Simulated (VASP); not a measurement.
A run of VASP 6.6.1:

INCAR

```
ALGO = Normal
EDIFF = 1E-6
ENCUT = 410
GGA = PE
GGA_COMPAT = F
ISIF = 2
ISMEAR = 0
LASPH = T
LCHARG = F
LREAL = F
LWAVE = F
NBANDS = 90
NELECT = 152.0
NELM = 120
PREC = Accurate
SIGMA = 0.05
```

File KPOINTS:

```
k-points
0
Gamma
  4 4 2
```

File POSCAR:

```
Ge8S7
1.0
    0.0000000000      3.6678294523      4.4504162726
    0.0000000000      3.6678294523     -4.4504162726
  -10.7805122337      0.0000000000      0.0000000000
Ge S
8 7
Direct
    0.2059102470      0.0440896540      0.8705238486
    0.6898195796      0.5601804707      0.8691016528
    0.8556488733      0.9495991859      0.1211115921
    0.3004008645      0.3943511771      0.1211115921
    0.6746401463      0.0487645361      0.6262869383
    0.2012354702      0.5753597988      0.6262869383
    0.2566586387      0.9933414116      0.4415386669
    0.8117130087      0.4382870417      0.3706783976
    0.8840962376      0.3659038127      0.1480543749
    0.6263519615      0.1199970810      0.8450672661
    0.1300028129      0.6236480959      0.8450672661
    0.3779494856      0.3792471170      0.3362743737
    0.8707527970      0.8720504285      0.3362743737
    0.6288929194      0.6211071309      0.6465574037
    0.1096470047      0.1403528963      0.6431830742
```

Potentials or basis: VASP PAW PBE potentials, release 64 (Ge_d, S).

Command:

```bash
$ cat potpaw_PBE.64/Ge_d/POTCAR potpaw_PBE.64/S/POTCAR > POTCAR
$ mpirun -np 1 vasp_std > vasp.out
```

Hardware: 1 thread of Oxide Virtual Turin-like Processor (shared host).

Q: How long does it take, and how much memory?

A: Wall time 7.4 min on 1 thread of Oxide Virtual Turin-like Processor (shared host), peak memory 0.43 GiB. Counts: scf iterations 16, k points 14.
